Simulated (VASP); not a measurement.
# InAs in VASP: settings compared, part 2 of 2

VASP 6.6.1. The steps go on from the part before.

### Step 3. Single point, PBEsol

Contents of INCAR:

```
SYSTEM = InAs
  PREC = Accurate
  ENCUT = 400
  EDIFF = 1E-6
  ISMEAR = -1
  SIGMA = 0.05
  LREAL = .False.
  LASPH = .True.
  NELM = 120
  ALGO = Normal
  ISIF = 2
  LWAVE = .False.
  LCHARG = .False.
  GGA = PS
  NBANDS = 36
  GGA_COMPAT = .False.
```

Contents of KPOINTS:

```
regular mesh
0
Gamma
  6 6 3
  0 0 0
```

Contents of POSCAR:

```
InAs
1.0
    3.0436690000     -3.0436690000      0.0000000000
    0.0000000000      3.0436690000     -3.0436690000
    6.0873370000      6.0873370000      6.0873370000
In As
3 3
Direct
    0.0000000000      0.0000000000      0.0000000000
    0.3333333000      0.6666667000      0.3333333000
    0.6666667000      0.3333333000      0.6666667000
    0.0000000000      0.0000000000      0.2500000000
    0.3333333000      0.6666667000      0.5833333000
    0.6666667000      0.3333333000      0.9166667000
```

Potentials or basis: VASP PAW PBE potentials, release 64 (In_d, As).

Command:

```sh
$ cat potpaw_PBE.64/In_d/POTCAR potpaw_PBE.64/As/POTCAR > POTCAR
$ mpirun -np 1 vasp_std > vasp.out
```

OUTCAR:

```text
SYSTEM = InAs
   PREC = Accurate
   ENCUT = 400
   EDIFF = 1E-6
   ISMEAR = -1
   LREAL = .False.
   LASPH = .True.
   NELM = 120
   ISIF = 2
   GGA = PS

 ion  position               nearest neighbor table
   1  0.000  0.000  0.000-   4 2.64   6 2.64   6 2.64   6 2.64
   2  0.333  0.667  0.333-   5 2.64   4 2.64   4 2.64   4 2.64
   3  0.667  0.333  0.667-   6 2.64   5 2.64   5 2.64   5 2.64
   4  0.000  0.000  0.250-   1 2.64   2 2.64   2 2.64   2 2.64
   5  0.333  0.667  0.583-   2 2.64   3 2.64   3 2.64   3 2.64
[... 872 lines left out ...]
  -------------------------------------------------------------------------------------
  Total        0.1164778      0.1164778      0.1164778     -0.0419990     -0.0419990     -0.0419990
  in kB        1.1030887      1.1030887      1.1030887     -0.3977460     -0.3977460     -0.3977460
  external PRESSURE =       1.1030887 kB  Pullay stress =       0.0000000 kB

 VOLUME and BASIS-vectors are now :
 -----------------------------------------------------------------------------
  energy-cutoff  :      400.00
  volume of cell :      169.18
      direct lattice vectors                 reciprocal lattice vectors
     3.043669000 -3.043669000  0.000000000     0.219033892 -0.109516946 -0.109516946
     0.000000000  3.043669000 -3.043669000     0.109516946  0.109516946 -0.219033892
     6.087337000  6.087337000  6.087337000     0.054758482  0.054758482  0.054758482

 POSITION                                       TOTAL-FORCE (eV/Angst)
 -----------------------------------------------------------------------------------
      0.00000      0.00000      0.00000        -0.001157     -0.001157     -0.001157
      3.04367      3.04367     -0.00000        -0.001157     -0.001157     -0.001157
      6.08734      3.04367      3.04367        -0.001157     -0.001157     -0.001157
      1.52183      1.52183      1.52183         0.001157      0.001157      0.001157
      4.56550      4.56550      1.52183         0.001157      0.001157      0.001157
      7.60917      4.56550      4.56550         0.001157      0.001157      0.001157
 -----------------------------------------------------------------------------------
    total drift:                               -0.000026     -0.000026     -0.000026

  FREE ENERGIE OF THE ION-ELECTRON SYSTEM (eV)
  ---------------------------------------------------
  free  energy   TOTEN  =       -25.4428709304 eV

  energy  without entropy=      -25.4406840503  energy(sigma->0) =      -25.44177749
```

It took 74 s on 1 thread of Intel Xeon 6975P-C, shared host; peak memory 0.24 GiB.

Results:

```yaml
Free_energy: -25.4429 eV
Pressure: 0.1 GPa
Band_gap_on_the_k_mesh: zero (filled and empty bands touch)
```

Forces on the atoms (eV/Å):
```
In  -0.001 -0.001 -0.001
In  -0.001 -0.001 -0.001
In  -0.001 -0.001 -0.001
As   0.001  0.001  0.001
As   0.001  0.001  0.001
As   0.001  0.001  0.001
```

Levels at points of the mesh, in eV from the Fermi level:
| k point | band 25 | band 26 | band 27 | band 28 | band 29 | band 30 |
| --- | --- | --- | --- | --- | --- | --- |
| (0.00, 0.00, 0.00) | -0.43 | -0.04 | -0.04 | -0.04 | 0.94 | 0.94 |
| (0.50, 0.00, 0.00) | -2.26 | -1.42 | -1.42 | 1.43 | 1.93 | 2.06 |

Caveat: the PAW data sets were made with another functional, which shifts forces and pressure a little; spin-orbit coupling is left out, which moves the levels of the heavy elements.

### Step 4. Single point, PBEsol

Contents of INCAR:

```
SYSTEM = InAs
ALGO = Normal
EDIFF = 1E-6
ENCUT = 400
GGA = PS
GGA_COMPAT = .False.
ISIF = 2
ISMEAR = -1
LASPH = .True.
LCHARG = .True.
LELF = .True.
LREAL = .False.
LVHAR = .True.
LWAVE = .False.
NBANDS = 36
NELM = 120
PREC = Accurate
SIGMA = 0.05
```

Contents of KPOINTS:

```
k-points
0
Gamma
  6 6 3
  0 0 0
```

Contents of POSCAR:

```
InAs
1.0
    3.0436690000     -3.0436690000      0.0000000000
    0.0000000000      3.0436690000     -3.0436690000
    6.0873370000      6.0873370000      6.0873370000
In As
3 3
Direct
    0.0000000000      0.0000000000      0.0000000000
    0.3333330000      0.6666670000      0.3333330000
    0.6666670000      0.3333330000      0.6666670000
    0.0000000000      0.0000000000      0.2500000000
    0.3333330000      0.6666670000      0.5833330000
    0.6666670000      0.3333330000      0.9166670000
```

Command:

```sh
$ cat potpaw_PBE.64/In_d/POTCAR potpaw_PBE.64/As/POTCAR > POTCAR
$ mpirun -np 1 vasp_std > vasp.out
```

It took 80 s on 1 thread of AMD EPYC 9R45 (Zen 5), shared host; peak memory 0.2 GiB.

Results (log left out):

| Property | Result |
| --- | --- |
| Free energy | -25.4429 eV |
| Pressure | 0.1 GPa |
| Band gap on the k mesh | zero (filled and empty bands touch) |

Forces on the atoms (eV/Å):
```
In  -0.001 -0.001 -0.001
In  -0.001 -0.001 -0.001
In  -0.001 -0.001 -0.001
As   0.001  0.001  0.001
As   0.001  0.001  0.001
As   0.001  0.001  0.001
```

Levels at points of the mesh, in eV from the Fermi level:
```tsv
k point	band 23	band 24	band 25	band 26	band 27	band 28	band 29	band 30	band 31	band 32
(0.00, 0.00, 0.00)	-0.82	-0.82	-0.43	-0.04	-0.04	-0.04	0.94	0.94	3.80	3.80
(0.50, 0.00, 0.00)	-2.32	-2.26	-2.26	-1.42	-1.42	1.43	1.93	2.06	2.06	4.10
```

Caveat: the PAW data sets were made with another functional, which shifts forces and pressure a little; spin-orbit coupling is left out, which moves the levels of the heavy elements.

### Step 5. Single point, PBEsol

Contents of INCAR:

```
PREC     = Accurate       # precision mode
ENCUT    = 400            # plane-wave cutoff, eV
EDIFF    = 1E-6           # SCF threshold, eV
ISMEAR   = -1             # smearing method
SIGMA    = 0.05           # smearing width, eV
LREAL    = F              # projectors in reciprocal space
LASPH    = T              # aspherical terms in the spheres
NELM     = 120            # most SCF steps
ALGO     = Normal         # electronic algorithm
ISIF     = 2              # what is computed and relaxed
LWAVE    = F              # write WAVECAR
LCHARG   = F              # write CHGCAR
GGA      = PS             # functional
NBANDS   = 36             # bands
GGA_COMPAT= F
```

Contents of KPOINTS:

```
regular mesh
0
Gamma
  6 6 3
```

POSCAR is that of step 4.

Command:

```sh
$ cat potpaw_PBE.64/In_d/POTCAR potpaw_PBE.64/As/POTCAR > POTCAR
$ mpirun -np 1 vasp_std > vasp.out
```

It took 82 s on 1 thread of AMD EPYC 9R45 (Zen 5), shared host; peak memory 0.21 GiB.

It converged, with:

| Property | Result |
| --- | --- |
| Free energy | -25.4429 eV |
| Pressure | 0.1 GPa |
| Band gap on the k mesh | zero (filled and empty bands touch) |

Forces in eV/Å, atoms in the order of the input:
```
In  -0.001 -0.001 -0.001
In  -0.001 -0.001 -0.001
In  -0.001 -0.001 -0.001
As   0.001  0.001  0.001
As   0.001  0.001  0.001
As   0.001  0.001  0.001
```

Levels at points of the mesh, in eV from the Fermi level:
```
           k point  band 25  band 26  band 27  band 28  band 29  band 30
(0.00, 0.00, 0.00)    -0.43    -0.04    -0.04    -0.04     0.94     0.94
(0.50, 0.00, 0.00)    -2.26    -1.42    -1.42     1.43     1.93     2.06
```

Caveat: the PAW data sets were made with another functional, which shifts forces and pressure a little; spin-orbit coupling is left out, which moves the levels of the heavy elements.
